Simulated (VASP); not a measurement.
# Hg2H3F (Amm2) in VASP: a series of runs

Runs on Hg2H3F. Level: PBE. Tasks: single point.

Everything below comes from runs of VASP 6.6.1. Logs are shortened: lines on timing, memory, paths and dates and some standing lists are left out, and cuts for length are marked.

### Step 1. The cell of the first run

It takes space group Amm2 (No. 38, orthorhombic). Conventional cell: a = 3.942 Å, b = 7.403 Å, c = 8.140 Å, α = 90.00°, β = 90.00°, γ = 90.00°. Hg (site symmetry mm2) has 2 H at 1.66 Å within 2.2 Å. Hg (site symmetry mm2) has 1 H at 1.59 Å and 1 F at 2.03 Å within 2.1 Å. H (site symmetry mm2) has 1 Hg at 1.59 Å within 2.1 Å. H (site symmetry m) has 1 Hg at 1.66 Å within 2.2 Å. Within 2.7 Å of F (site symmetry mm2) lie 1 Hg at 2.03 Å.

The cell was generated, and may not be a known phase.

### Step 2. Single point, PBE

INCAR

```
SYSTEM = Hg2H3F
  PREC = Accurate
  ENCUT = 600
  EDIFF = 1E-6
  ISMEAR = 0
  SIGMA = 0.15
  LREAL = .False.
  LASPH = .True.
  NELM = 120
  ALGO = Normal
  ISIF = 2
  LWAVE = .False.
  LCHARG = .False.
  GGA = PE
  NBANDS = 26
  GGA_COMPAT = .False.
```

KPOINTS

```
regular mesh
0
Gamma
  4 3 3
  0 0 0
```

POSCAR

```
Hg2H3F
1.0
    3.9423863047      0.0000000000      0.0000000000
    0.0000000000      3.7015078888      4.0700236380
    0.0000000000     -3.7015078888      4.0700236380
Hg H F
2 3 1
Direct
    0.0000000000     -0.0098557709     -0.0098557709
    0.5000000000      0.4872364368      0.4872364368
    0.5000000000      0.2918788502      0.2918788502
    0.0000000000      0.2218653482      0.7723126010
    0.0000000000      0.7723126010      0.2218653482
    0.5000000000      0.7365634947      0.7365634947
```

Potentials or basis: VASP PAW PBE potentials, release 64 (Hg, H, F).

Launch:

```sh
cat potpaw_PBE.64/Hg/POTCAR potpaw_PBE.64/H/POTCAR potpaw_PBE.64/F/POTCAR > POTCAR
mpirun -np 1 vasp_std > vasp.out
```

OUTCAR:

```text
SYSTEM = Hg2H3F
   PREC = Accurate
   ENCUT = 600
   EDIFF = 1E-6
   ISMEAR = 0
   LREAL = .False.
   LASPH = .True.
   NELM = 120
   ISIF = 2
   GGA = PE

 ion  position               nearest neighbor table
   1  0.000  0.990  0.990-   4 1.66   5 1.66   6 2.85   6 2.85
   2  0.500  0.487  0.487-   3 1.59   6 2.03
   3  0.500  0.292  0.292-   2 1.59
   4  0.000  0.222  0.772-   1 1.66
   5  0.000  0.772  0.222-   1 1.66
   6  0.500  0.737  0.737-   2 2.03   1 2.85   1 2.85

  LATTYP: Found a base centered orthorhombic cell.
 ALAT       =     7.4030157776
 B/A-ratio  =     1.0995582774
 C/A-ratio  =     0.5325378769

  Lattice vectors:

 A1 = (   0.0000000000,   3.7015078888,  -4.0700236380)
 A2 = (   0.0000000000,   3.7015078888,   4.0700236380)
 A3 = (   3.9423863047,   0.0000000000,   0.0000000000)

Analysis of symmetry for initial positions (statically):
=====================================================================
 Subroutine PRICEL returns:
 Original cell was already a primitive cell.

 Routine SETGRP: Setting up the symmetry group for a
 base centered orthorhombic supercell.

 Subroutine GETGRP returns: Found  4 space group operations
 (whereof  4 operations were pure point group operations)
 out of a pool of  8 trial point group operations.

The static configuration has the point symmetry C_2v.

Analysis of symmetry for dynamics (positions and initial velocities):
=====================================================================
 Subroutine PRICEL returns:
 Original cell was already a primitive cell.

 Routine SETGRP: Setting up the symmetry group for a
 base centered orthorhombic supercell.

 Subroutine GETGRP returns: Found  4 space group operations
 (whereof  4 operations were pure point group operations)
 out of a pool of  8 trial point group operations.

The dynamic configuration has the point symmetry C_2v.

 Subroutine INISYM returns: Found  4 space group operations
 (whereof  4 operations are pure point group operations),
 and found     1 'primitive' translations

----------------------------------------------------------------------------------------

                                     Primitive cell

  volume of cell :     118.7859

  direct lattice vectors                    reciprocal lattice vectors
     3.942386305  0.000000000  0.000000000     0.253653479  0.000000000  0.000000000
     0.000000000  3.701507889  4.070023638     0.000000000  0.135080085  0.122849409
     0.000000000 -3.701507889  4.070023638     0.000000000 -0.135080085  0.122849409

  length of vectors
     3.942386305  5.501477353  5.501477353     0.253653479  0.182588627  0.182588627

  position of ions in fractional coordinates (direct lattice)
     0.000000000  0.990144229  0.990144229
     0.500000000  0.487236437  0.487236437
     0.500000000  0.291878850  0.291878850
     0.000000000  0.221865348  0.772312601
     0.000000000  0.772312601  0.221865348
     0.500000000  0.736563495  0.736563495

  ion indices of the primitive-cell ions
   primitive index   ion index
                 1           1
                 2           2
                 3           3
                 4           4
                 5           5
                 6           6

----------------------------------------------------------------------------------------

 KPOINTS: regular mesh

Automatic generation of k-mesh.
 Grid dimensions read from file:
 generate k-points for:    4    3    3

 Generating k-lattice:

  Cartesian coordinates                     Fractional coordinates (reciprocal lattice)
     0.063413370  0.000000000  0.000000000     0.250000000  0.000000000  0.000000000
     0.000000000  0.045026695  0.040949803     0.000000000  0.333333333  0.000000000
     0.000000000 -0.045026695  0.040949803     0.000000000  0.000000000  0.333333333

  Length of vectors
     0.063413370  0.060862876  0.060862876

  Shift w.r.t. Gamma in fractional coordinates (k-lattice)
     0.000000000  0.000000000  0.000000000

 Subroutine IBZKPT returns following result:
 ===========================================

 Found     12 irreducible k-points:

 Following reciprocal coordinates:
            Coordinates               Weight
  0.000000  0.000000  0.000000      1.000000
  0.250000  0.000000  0.000000      2.000000
  0.500000  0.000000  0.000000      1.000000
  0.000000  0.333333  0.000000      4.000000
  0.250000  0.333333  0.000000      8.000000
  0.500000  0.333333  0.000000      4.000000
  0.000000  0.333333  0.333333      2.000000
  0.250000  0.333333  0.333333      4.000000
  0.500000  0.333333  0.333333      2.000000
  0.000000 -0.333333  0.333333      2.000000
  0.250000 -0.333333  0.333333      4.000000
  0.500000 -0.333333  0.333333      2.000000
   k-points           NKPTS =     12   k-points in BZ     NKDIM =     12   number of bands    NBANDS=     26
   number of dos      NEDOS =    301   number of ions     NIONS =      6
   total plane-waves  NPLWV =  73728
   dimension x,y,z NGX =    32 NGY =   48 NGZ =   48
   dimension x,y,z NGXF=    64 NGYF=   96 NGZF=   96
   ions per type =               2   3   1
   NGX,Y,Z   is equivalent  to a cutoff of  13.49, 14.50, 14.50 a.u.
   NGXF,Y,Z  is equivalent  to a cutoff of  26.99, 29.01, 29.01 a.u.
 SYSTEM =  Hg2H3F
   PREC   = accura    normal or accurate (medium, high low for compatibility)
   ISTART =      0    job   : 0-new  1-cont  2-samecut
   ICHARG =      2    charge: 1-file 2-atom 10-const
   ISPIN  =      1    spin polarized calculation?
   LNONCOLLINEAR =      F non collinear calculations
   LSORBIT =      F    spin-orbit coupling
   LASPH  =      T    aspherical Exc in radial PAW
   ENCUT  =  600.0 eV  44.10 Ry    6.64 a.u.   7.87 10.99 10.99*2*pi/ulx,y,z
   NELM   =    120;   NELMIN=  2; NELMDL= -5     # of ELM steps
   EDIFF  = 0.1E-05   stopping-criterion for ELM
   LREAL  =      F    real-space projection
   EDIFFG = 0.1E-04   stopping-criterion for IOM
   NSW    =      0    number of steps for IOM
   IBRION =     -1    ionic relax: 0-MD 1-quasi-New 2-CG
   NFREE  =      0    steps in history (QN), initial steepest desc. (CG)
   ISIF   =      2    stress and relaxation
   ISYM   =      2    0-nonsym 1-usesym 2-fastsym
   POTIM  = 0.5000    time-step for ionic-motion
   TEBEG  =    0.0;   TEEND  =   0.0 temperature during run
   PSTRESS=    0.0 pullay stress
   NELECT =      34.0000    total number of electrons
   NUPDOWN=      -1.0000    fix difference up-down
   EMIN   =  10.00;   EMAX   =-10.00  energy-range for DOS
   EFERMI =   0.00;   METHOD = LEGACY
   ISMEAR =     0;   SIGMA  =   0.15  broadening in eV -4-tet -1-fermi 0-gaus
   EFERMI_NEDOS =   21; number of points for ismear=-14 and -15
   IALGO  =     38    algorithm
   IMIX   =      4    mixing-type and parameters
     AMIX     =   0.40;   BMIX     =  1.00
     AMIX_MAG =   1.60;   BMIX_MAG =  1.00
  volume/ion in A,a.u.               =      19.80       133.60
  Fermi-wavevector in a.u.,A,eV,Ry     =   1.078896  2.038818 15.837404  1.164016
  Thomas-Fermi vector in A             =   2.214847
   LORBIT       =      0    0 simple, 1 ext, 2 COOP (PROOUT), +10 PAW based schemes
   GGA     = PE    functional components
   LHFCALC =     F    Hartree Fock is set to
   AEXX    =    0.0000 exact exchange contribution
   IVDW    =     0    specifies the selected vdW correction
   LEPSILON=     F    determine dielectric tensor
   LRPA    =     F    only Hartree local field effects (RPA)
 non-spin polarized calculation
 Gauss-broadening in eV      SIGMA  =   0.15
  energy-cutoff  :      600.00
  volume of cell :      118.79
 maximum number of plane-waves:      3984
 NGX is ok and might be reduce to    32
   NGX = 15   NGY = 21   NGZ = 21

 number of electron      33.9999998 magnetization

 Free energy of the ion-electron system (eV)
  ---------------------------------------------------
  ext. energy  EPLUGINS =         0.00000000
  ---------------------------------------------------
  free energy    TOTEN  =       -13.32825429 eV

  energy without entropy =      -13.32825429  energy(sigma->0) =      -13.32825429

 E-fermi :  -2.2279     XC(G=0):  -7.5090

 val. band max:       -2.9280201137   @ k =   0.0000   0.3333   0.0000
 cond. band min:       0.6248374043   @ k =   0.5000   0.3333   0.3333
 fundamental gap:      3.5528575180
 Fermi energy:        -2.2279067309

 k-point     1 :       0.0000    0.0000    0.0000
  band No.  band energies     occupation
      1     -23.7725      2.00000
      2      -9.7062      2.00000
      3      -9.3998      2.00000
      4      -8.0804      2.00000
      5      -8.0233      2.00000
      6      -7.7709      2.00000
[... 18 lines left out ...]
     25       7.7310      0.00000
     26       8.3356      0.00000

 k-point     2 :       0.2500    0.0000    0.0000
  band No.  band energies     occupation
      1     -23.7672      2.00000
      2      -9.7052      2.00000
      3      -9.3459      2.00000
      4      -8.0835      2.00000
      5      -8.0618      2.00000
      6      -7.6930      2.00000
[... 18 lines left out ...]
     25       7.6752      0.00000
     26       8.3448      0.00000

 k-point     3 :       0.5000    0.0000    0.0000
  band No.  band energies     occupation
      1     -23.7618      2.00000
      2      -9.7047      2.00000
      3      -9.2937      2.00000
      4      -8.1417      2.00000
      5      -8.0430      2.00000
      6      -7.7814      2.00000
[... 18 lines left out ...]
     25       7.3641      0.00000
     26       8.8215      0.00000

 k-point     4 :       0.0000    0.3333    0.0000
  band No.  band energies     occupation
      1     -23.7721      2.00000
      2      -9.7380      2.00000
      3      -9.3363      2.00000
      4      -8.0498      2.00000
      5      -8.0218      2.00000
      6      -7.7667      2.00000
[... 18 lines left out ...]
     25       7.4770      0.00000
     26       8.6396      0.00000

 k-point     5 :       0.2500    0.3333    0.0000
  band No.  band energies     occupation
      1     -23.7668      2.00000
      2      -9.7171      2.00000
      3      -9.3270      2.00000
      4      -8.0922      2.00000
      5      -8.0393      2.00000
      6      -7.6557      2.00000
[... 18 lines left out ...]
     25       7.5831      0.00000
     26       9.1674      0.00000

 k-point     6 :       0.5000    0.3333    0.0000
  band No.  band energies     occupation
      1     -23.7615      2.00000
      2      -9.6972      2.00000
      3      -9.3200      2.00000
      4      -8.1587      2.00000
      5      -8.0296      2.00000
      6      -7.6878      2.00000
[... 18 lines left out ...]
     25       7.4757      0.00000
     26       8.7295      0.00000

 k-point     7 :       0.0000    0.3333    0.3333
  band No.  band energies     occupation
      1     -23.7717      2.00000
      2      -9.7434      2.00000
      3      -9.3719      2.00000
      4      -8.0264      2.00000
      5      -8.0257      2.00000
      6      -7.7655      2.00000
[... 18 lines left out ...]
     25       7.6497      0.00000
     26       8.9970      0.00000

 k-point     8 :       0.2500    0.3333    0.3333
  band No.  band energies     occupation
      1     -23.7664      2.00000
      2      -9.7218      2.00000
      3      -9.3245      2.00000
      4      -8.0950      2.00000
      5      -8.0188      2.00000
      6      -7.7011      2.00000
[... 18 lines left out ...]
     25       8.0010      0.00000
     26       8.8338      0.00000

 k-point     9 :       0.5000    0.3333    0.3333
  band No.  band energies     occupation
      1     -23.7612      2.00000
      2      -9.7013      2.00000
      3      -9.2794      2.00000
      4      -8.1607      2.00000
      5      -8.0111      2.00000
      6      -7.7927      2.00000
[... 18 lines left out ...]
     25       8.0936      0.00000
     26       8.6861      0.00000

 k-point    10 :       0.0000   -0.3333    0.3333
  band No.  band energies     occupation
      1     -23.7717      2.00000
      2      -9.7156      2.00000
      3      -9.3213      2.00000
      4      -8.0308      2.00000
      5      -8.0245      2.00000
      6      -7.7648      2.00000
[... 18 lines left out ...]
     25       7.8232      0.00000
     26       8.7284      0.00000

 k-point    11 :       0.2500   -0.3333    0.3333
  band No.  band energies     occupation
      1     -23.7664      2.00000
      2      -9.7141      2.00000
      3      -9.3163      2.00000
      4      -8.0930      2.00000
      5      -8.0170      2.00000
      6      -7.6580      2.00000
[... 18 lines left out ...]
     25       8.7312      0.00000
     26       9.0890      0.00000

 k-point    12 :       0.5000   -0.3333    0.3333
  band No.  band energies     occupation
      1     -23.7612      2.00000
      2      -9.7130      2.00000
      3      -9.3133      2.00000
      4      -8.1530      2.00000
      5      -8.0098      2.00000
      6      -7.6942      2.00000
[... 18 lines left out ...]
     25       8.6164      0.00000
     26       8.8900      0.00000

------------------------ aborting loop because EDIFF is reached ----------------------------------------

  FORCE on cell =-STRESS in cart. coord.  units (eV):
  Direction    XX          YY          ZZ          XY          YZ          ZX
  --------------------------------------------------------------------------------------
  -------------------------------------------------------------------------------------
  Total        0.1497113      0.2418932      0.7086274      0.0000000      0.0000000      0.0000000
  in kB        2.0192974      3.2626428      9.5579280      0.0000000      0.0000000      0.0000000
  external PRESSURE =       4.9466227 kB  Pullay stress =       0.0000000 kB

 VOLUME and BASIS-vectors are now :
 -----------------------------------------------------------------------------
  energy-cutoff  :      600.00
  volume of cell :      118.79
      direct lattice vectors                 reciprocal lattice vectors
     3.942386305  0.000000000  0.000000000     0.253653479  0.000000000  0.000000000
     0.000000000  3.701507889  4.070023638     0.000000000  0.135080085  0.122849409
     0.000000000 -3.701507889  4.070023638     0.000000000 -0.135080085  0.122849409

 POSITION                                       TOTAL-FORCE (eV/Angst)
 -----------------------------------------------------------------------------------
      0.00000      0.00000      8.05982         0.000000      0.000000     -0.010956
      1.97119      0.00000      3.96613         0.000000      0.000000     -0.140984
      1.97119      0.00000      2.37591         0.000000      0.000000     -0.141879
      0.00000     -2.03748      4.04633         0.000000      0.106021      0.005172
      0.00000      2.03748      4.04633         0.000000     -0.106021      0.005172
      1.97119      0.00000      5.99566         0.000000      0.000000      0.283476
 -----------------------------------------------------------------------------------
    total drift:                                0.000000     -0.000000     -0.001035

  FREE ENERGIE OF THE ION-ELECTRON SYSTEM (eV)
  ---------------------------------------------------
  free  energy   TOTEN  =       -13.3282542919 eV

  energy  without entropy=      -13.3282542919  energy(sigma->0) =      -13.32825429
```

It took 42 s on 1 thread of Intel Xeon 8481C, shared host; peak memory 0.27 GiB.

What came out:

| Quantity | Value |
| --- | --- |
| Free energy | -13.3283 eV |
| Pressure | 0.5 GPa |
| Largest force | 0.283 eV/Å |
| Band gap on the k mesh | 3.55 eV (least direct gap 3.79 eV) |

Forces on the atoms (eV/Å):
```
Hg   0.000  0.000 -0.011
Hg   0.000  0.000 -0.141
H    0.000  0.000 -0.142
H    0.000  0.106  0.005
H    0.000 -0.106  0.005
F    0.000  0.000  0.283
```

Levels at points of the mesh, in eV from the valence-band top:
```tsv
k point	band 13	band 14	band 15	band 16	band 17	band 18	band 19	band 20	band 21	band 22
(0.00, 0.00, 0.00)	-2.85	-1.55	-1.55	-1.00	-0.87	3.92	7.30	7.37	8.10	8.36
(0.50, 0.00, 0.00)	-2.52	-2.06	-1.53	-0.84	-0.26	3.84	4.83	5.68	6.32	7.30
```

Caveat: spin-orbit coupling is left out, which moves the levels of the heavy elements. A k mesh can miss the band edges.

[end of part 1 of 2]
